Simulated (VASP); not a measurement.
# MnO (P6_3mc) in VASP: single point with PBE+U

Aim: the single point of MnO with PBE+U.

Everything below comes from runs of VASP 6.6.1. Logs are shortened: lines on timing, memory, paths and dates and some standing lists are left out, and cuts for length are marked.

**1. The cell of the first run**

It takes space group P6_3mc (No. 186, hexagonal). Conventional cell: a = 3.372 Å, b = 3.372 Å, c = 5.385 Å, α = 90.00°, β = 90.00°, γ = 120.00°. Mn (site symmetry 3m) has 4 O at 1.96 to 2.08 Å within 2.6 Å. Within 2.6 Å of O (site symmetry 3m) lie 4 Mn at 1.96 to 2.08 Å.

**2. Single point, PBE+U**

INCAR reads:

```
PREC = Accurate
ENCUT = 520
EDIFF = 1E-7
ISMEAR = 0
SIGMA = 0.05
LREAL = F
LASPH = T
NELM = 150
ALGO = Normal
ISIF = 2
LWAVE = F
LCHARG = T
LMAXMIX = 4
LDAU = T
LDAUTYPE = 2
LDAUL = 2 -1
LDAUU = 4 0
LDAUJ = 0 0
LDAUPRINT = 1
GGA = PE
LELF = T
LVHAR = T
NBANDS = 48
```

KPOINTS reads:

```
Automatic mesh
0
Gamma
  6 6 6
```

POSCAR reads:

```
MnO
1.0
    3.3717001900      0.0000000000      0.0000000000
   -1.6858500900      2.9199780200      5.3854988200
    0.0000000000      0.0000000000     10.7709976400
Mn O
4 4
Direct
    0.3333333333      0.6666666667      0.6721466666
    0.6666666667      0.3333333333      0.0888133334
    0.3333333333      0.6666666667      0.1721466667
    0.6666666667      0.3333333333      0.5888133334
    0.3333333333      0.6666666667      0.8544016667
    0.6666666667      0.3333333333      0.2710683334
    0.3333333333      0.6666666667      0.3544016666
    0.6666666667      0.3333333333      0.7710683334
```

Potentials or basis: VASP PAW PBE potentials, release 64 (Mn_pv, O).

Launch:

```sh
$ cat potpaw_PBE.64/Mn_pv/POTCAR potpaw_PBE.64/O/POTCAR > POTCAR
$ mpirun -np 1 vasp_std > vasp.out
```

OUTCAR:

```text
PREC = Accurate
   ENCUT = 520
   EDIFF = 1E-7
   ISMEAR = 0
   LREAL = F
   LASPH = T
   NELM = 150
   ISIF = 2
   GGA = PE

 ion  position               nearest neighbor table
   1  0.333  0.667  0.672-   5 1.96   8 2.08   6 2.08   8 2.08
   2  0.667  0.333  0.089-   6 1.96   5 2.08   7 2.08   5 2.08
   3  0.333  0.667  0.172-   7 1.96   6 2.08   8 2.08   6 2.08
   4  0.667  0.333  0.589-   8 1.96   7 2.08   5 2.08   7 2.08
   5  0.333  0.667  0.854-   1 1.96   2 2.08   4 2.08   2 2.08
   6  0.667  0.333  0.271-   2 1.96   3 2.08   1 2.08   3 2.08
   7  0.333  0.667  0.354-   3 1.96   4 2.08   2 2.08   4 2.08
   8  0.667  0.333  0.771-   4 1.96   1 2.08   3 2.08   1 2.08

  LATTYP: Found a body centered orthorhombic cell.
 ALAT       =     3.3717001900
 B/A-ratio  =     1.7320508085
 C/A-ratio  =     3.1945300688

  Lattice vectors:

 A1 = (   1.6858501000,   2.9199780200,  -5.3854988200)
 A2 = (  -1.6858501000,  -2.9199780200,  -5.3854988200)
 A3 = (  -1.6858500900,   2.9199780200,   5.3854988200)

Analysis of symmetry for initial positions (statically):
=====================================================================
 Subroutine PRICEL returns following result:

  LATTYP: Found a hexagonal cell.
 ALAT       =     3.3717001938
 C/A-ratio  =     1.5972650326

  Lattice vectors:

 A1 = (  -1.6858501000,  -2.9199780200,   0.0000000000)
 A2 = (   3.3717001900,   0.0000000000,   0.0000000000)
 A3 = (   0.0000000000,   0.0000000000,   5.3854988200)

   2 primitive cells build up your supercell.

 Routine SETGRP: Setting up the symmetry group for a
 body centered orthorhombic supercell.

 Subroutine GETGRP returns: Found  4 space group operations
 (whereof  2 operations were pure point group operations)
 out of a pool of  8 trial point group operations.

The static configuration has the point symmetry C_1h.
 The point group associated with its full space group is C_2v.

Analysis of symmetry for dynamics (positions and initial velocities):
=====================================================================
 Subroutine PRICEL returns following result:

  LATTYP: Found a hexagonal cell.
 ALAT       =     3.3717001938
 C/A-ratio  =     1.5972650326

  Lattice vectors:

 A1 = (  -1.6858501000,  -2.9199780200,   0.0000000000)
 A2 = (   3.3717001900,   0.0000000000,   0.0000000000)
 A3 = (   0.0000000000,   0.0000000000,   5.3854988200)

   2 primitive cells build up your supercell.

 Routine SETGRP: Setting up the symmetry group for a
 body centered orthorhombic supercell.

 Subroutine GETGRP returns: Found  4 space group operations
 (whereof  2 operations were pure point group operations)
 out of a pool of  8 trial point group operations.

The dynamic configuration has the point symmetry C_1h.
 The point group associated with its full space group is C_2v.

 Subroutine INISYM returns: Found  4 space group operations
 (whereof  2 operations are pure point group operations),
 and found     2 'primitive' translations

----------------------------------------------------------------------------------------

                                     Primitive cell

  volume of cell :      53.0218

[... 44 lines left out ...]

 Found     46 irreducible k-points:

 Following reciprocal coordinates:
            Coordinates               Weight
  0.000000  0.000000  0.000000      1.000000
  0.166667  0.000000  0.000000      4.000000
  0.333333  0.000000  0.000000      4.000000
  0.500000  0.000000  0.000000      2.000000
  0.000000  0.166667  0.000000      2.000000
  0.166667  0.166667  0.000000      4.000000
[... 16 lines left out ...]
  0.500000  0.333333  0.166667      4.000000
  0.000000  0.500000  0.166667      4.000000
 [... further k-points ...]
   k-points           NKPTS =     46   k-points in BZ     NKDIM =     46   number of bands    NBANDS=     48
   number of dos      NEDOS =    301   number of ions     NIONS =      8
   total plane-waves  NPLWV = 107520
   dimension x,y,z NGX =    28 NGY =   48 NGZ =   80
   dimension x,y,z NGXF=    56 NGYF=   96 NGZF=  160
   ions per type =               4   4
   NGX,Y,Z   is equivalent  to a cutoff of  13.81, 12.56, 12.35 a.u.
   NGXF,Y,Z  is equivalent  to a cutoff of  27.61, 25.12, 24.70 a.u.
 SYSTEM =  unknown system
   PREC   = accura    normal or accurate (medium, high low for compatibility)
   ISTART =      0    job   : 0-new  1-cont  2-samecut
   ICHARG =      2    charge: 1-file 2-atom 10-const
   ISPIN  =      1    spin polarized calculation?
   LNONCOLLINEAR =      F non collinear calculations
   LSORBIT =      F    spin-orbit coupling
   LASPH  =      T    aspherical Exc in radial PAW
   ENCUT  =  520.0 eV  38.22 Ry    6.18 a.u.   6.27 11.81 20.03*2*pi/ulx,y,z
   NELM   =    150;   NELMIN=  2; NELMDL= -5     # of ELM steps
   EDIFF  = 0.1E-06   stopping-criterion for ELM
   LREAL  =      F    real-space projection
   EDIFFG = 0.1E-05   stopping-criterion for IOM
   NSW    =      0    number of steps for IOM
   IBRION =     -1    ionic relax: 0-MD 1-quasi-New 2-CG
   NFREE  =      0    steps in history (QN), initial steepest desc. (CG)
   ISIF   =      2    stress and relaxation
   ISYM   =      2    0-nonsym 1-usesym 2-fastsym
   POTIM  = 0.5000    time-step for ionic-motion
   TEBEG  =    0.0;   TEEND  =   0.0 temperature during run
   PSTRESS=    0.0 pullay stress
   NELECT =      76.0000    total number of electrons
   NUPDOWN=      -1.0000    fix difference up-down
   EMIN   =  10.00;   EMAX   =-10.00  energy-range for DOS
   EFERMI =   0.00;   METHOD = LEGACY
   ISMEAR =     0;   SIGMA  =   0.05  broadening in eV -4-tet -1-fermi 0-gaus
   EFERMI_NEDOS =   21; number of points for ismear=-14 and -15
   IALGO  =     38    algorithm
   IMIX   =      4    mixing-type and parameters
     AMIX     =   0.40;   BMIX     =  1.00
     AMIX_MAG =   1.60;   BMIX_MAG =  1.00
  volume/ion in A,a.u.               =      13.26        89.45
  Fermi-wavevector in a.u.,A,eV,Ry     =   1.465046  2.768535 29.202990  2.146359
  Thomas-Fermi vector in A             =   2.580949
   LORBIT       =      0    0 simple, 1 ext, 2 COOP (PROOUT), +10 PAW based schemes
 LDA+U is selected, type is set to LDAUTYPE =  2
   angular momentum for each species LDAUL =     2   -1
   U (eV)           for each species LDAUU =   4.0  0.0
   J (eV)           for each species LDAUJ =   0.0  0.0
   GGA     = PE    functional components
   LHFCALC =     F    Hartree Fock is set to
   AEXX    =    0.0000 exact exchange contribution
   IVDW    =     0    specifies the selected vdW correction
   LEPSILON=     F    determine dielectric tensor
   LRPA    =     F    only Hartree local field effects (RPA)
 non-spin polarized calculation
 Gauss-broadening in eV      SIGMA  =   0.05
  energy-cutoff  :      520.00
  volume of cell :      106.04
 maximum number of plane-waves:      2876
 NGX is ok and might be reduce to    28
   NGX = 13   NGY = 23   NGZ = 41

atom =   1  type =  1  l = 2

 onsite density matrix

spin component  1
[... 116 lines left out ...]
  o =  0.1721  v =  0.0000  0.0376  0.9987 -0.0000 -0.0347  0.0000  0.0000  0.0000  0.0000  0.0000      0.0000  0.0000  0.0000  0.0000  0.0000  0.0000  0.0000  0.0000  0.0000  0.0000
  o =  0.1721  v =  0.0000  0.0000  0.0000  0.0000  0.0000  0.0000  0.0376  0.9987 -0.0000 -0.0347      0.0000  0.0000  0.0000  0.0000  0.0000  0.0000  0.0000  0.0000  0.0000  0.0000
  o =  0.2492  v =  0.0000  0.0000  0.0000  0.0000  0.0000 -0.8405 -0.0000  0.0000  0.5418  0.0000      0.0000  0.0000  0.0000  0.0000  0.0000  0.0000  0.0000  0.0000  0.0000  0.0000
  o =  0.2492  v = -0.8405 -0.0000  0.0000  0.5418  0.0000  0.0000  0.0000  0.0000  0.0000  0.0000      0.0000  0.0000  0.0000  0.0000  0.0000  0.0000  0.0000  0.0000  0.0000  0.0000
  o =  0.2958  v =  0.0000 -0.5681  0.0499 -0.0000  0.8214  0.0000  0.0000  0.0000  0.0000  0.0000      0.0000  0.0000  0.0000  0.0000  0.0000  0.0000  0.0000  0.0000  0.0000  0.0000
  o =  0.2958  v =  0.0000  0.0000  0.0000  0.0000  0.0000  0.0000 -0.5681  0.0499 -0.0000  0.8214      0.0000  0.0000  0.0000  0.0000  0.0000  0.0000  0.0000  0.0000  0.0000  0.0000
  o =  0.9126  v =  0.5418 -0.0000  0.0000  0.8405 -0.0000  0.0000  0.0000  0.0000  0.0000  0.0000      0.0000  0.0000  0.0000  0.0000  0.0000  0.0000  0.0000  0.0000  0.0000  0.0000
  o =  0.9126  v =  0.0000  0.0000  0.0000  0.0000  0.0000  0.5418 -0.0000  0.0000  0.8405 -0.0000      0.0000  0.0000  0.0000  0.0000  0.0000  0.0000  0.0000  0.0000  0.0000  0.0000
  o =  0.9126  v = -0.0000 -0.8221  0.0112 -0.0000 -0.5693  0.0000  0.0000  0.0000  0.0000  0.0000      0.0000  0.0000  0.0000  0.0000  0.0000  0.0000  0.0000  0.0000  0.0000  0.0000
  o =  0.9126  v =  0.0000  0.0000  0.0000  0.0000  0.0000 -0.0000 -0.8221  0.0112 -0.0000 -0.5693      0.0000  0.0000  0.0000  0.0000  0.0000  0.0000  0.0000  0.0000  0.0000  0.0000

 number of electron      75.9999988 magnetization

 Free energy of the ion-electron system (eV)
  ---------------------------------------------------
  ext. energy  EPLUGINS =         0.00000000
  ---------------------------------------------------
  free energy    TOTEN  =       -44.90431573 eV

  energy without entropy =      -44.89240339  energy(sigma->0) =      -44.89835956

 E-fermi :   5.4485     XC(G=0): -10.7159

 val. band max:        5.4424835686   @ k =   0.0000   0.1667   0.0000
 cond. band min:       5.4584543915   @ k =   0.3333   0.5000   0.3333
 fundamental gap:      0.0159708229
 Fermi energy:         5.4484572177

 k-point     1 :       0.0000    0.0000    0.0000
  band No.  band energies     occupation
      1     -43.0769      2.00000
      2     -43.0549      2.00000
      3     -43.0549      2.00000
      4     -43.0362      2.00000
      5     -42.8984      2.00000
      6     -42.8984      2.00000
[... 1213 lines left out ...]
     47       7.0692      0.00000
     48       7.2582      0.00000

 [... further k-points ...]
[... 5 lines left out ...]
  --------------------------------------------------------------------------------------
  -------------------------------------------------------------------------------------
  Total      -15.8644291    -16.2480452     -5.9413342     -0.0000000      0.0000000      0.0000000
  in kB     -239.6903594   -245.4862864    -89.7656335     -0.0000004      0.0000000      0.0000000
  external PRESSURE =    -191.6474265 kB  Pullay stress =       0.0000000 kB

 VOLUME and BASIS-vectors are now :
 -----------------------------------------------------------------------------
  energy-cutoff  :      520.00
  volume of cell :      106.04
      direct lattice vectors                 reciprocal lattice vectors
     3.371700190  0.000000000  0.000000000     0.296586275  0.171234165  0.000000000
    -1.685850090  2.919978020  5.385498820     0.000000000  0.342468331  0.000000000
     0.000000000  0.000000000 10.770997640     0.000000000 -0.171234166  0.092841911

 POSITION                                       TOTAL-FORCE (eV/Angst)
 -----------------------------------------------------------------------------------
      0.00000      1.94665     10.83002         0.000000      0.106873     -1.184420
      1.68585      0.97333      2.75177        -0.000000     -0.106873     -1.184420
      0.00000      1.94665      5.44452         0.000000      0.106873     -1.184420
      1.68585      0.97333      8.13727        -0.000000     -0.106873     -1.184420
      0.00000      1.94665     12.79309         0.000000      0.055996      1.184420
      1.68585      0.97333      4.71484        -0.000000     -0.055996      1.184420
      0.00000      1.94665      7.40759         0.000000      0.055996      1.184420
      1.68585      0.97333     10.10034        -0.000000     -0.055996      1.184420
 -----------------------------------------------------------------------------------
    total drift:                               -0.000034      0.000008     -0.001393

  FREE ENERGIE OF THE ION-ELECTRON SYSTEM (eV)
  ---------------------------------------------------
  free  energy   TOTEN  =       -44.9043157268 eV

  energy  without entropy=      -44.8924033881  energy(sigma->0) =      -44.89835956
```

Wall time 20 min (1 thread of Intel Xeon 6975P-C (Granite Rapids), shared host); peak memory 0.41 GiB.

Results:

```yaml
Free_energy: -44.9043 eV
Pressure: -19.2 GPa
Largest_force: 1.189 eV/Å
Band_gap_on_the_k_mesh: zero (bands 38 and 39 overlap by 0.86 eV)
```

Forces on the atoms (eV/Å):
```
Mn   0.000  0.107 -1.184
Mn   0.000 -0.107 -1.184
Mn   0.000  0.107 -1.184
Mn   0.000 -0.107 -1.184
O    0.000  0.056  1.184
O    0.000 -0.056  1.184
O    0.000  0.056  1.184
O    0.000 -0.056  1.184
```

Eigenvalues of the final occupation matrices:
| site | spin | trace | eigenvalues |
| --- | --- | --- | --- |
| site 1 d | 1 | 2.54 | 0.17 0.25 0.30 0.91 0.91 |
| site 1 d | 2 | 2.54 | 0.17 0.25 0.30 0.91 0.91 |
| site 2 d | 1 | 2.54 | 0.17 0.25 0.30 0.91 0.91 |
| site 2 d | 2 | 2.54 | 0.17 0.25 0.30 0.91 0.91 |
| site 3 d | 1 | 2.54 | 0.17 0.25 0.30 0.91 0.91 |
| site 3 d | 2 | 2.54 | 0.17 0.25 0.30 0.91 0.91 |
| site 4 d | 1 | 2.54 | 0.17 0.25 0.30 0.91 0.91 |
| site 4 d | 2 | 2.54 | 0.17 0.25 0.30 0.91 0.91 |

Caveat: the cell stands under tension; the run has no spin polarisation; U without spin polarisation on a metal has little footing; forces of over 1 eV/Å act on the atoms, so gaps and moduli don't describe the material at rest.
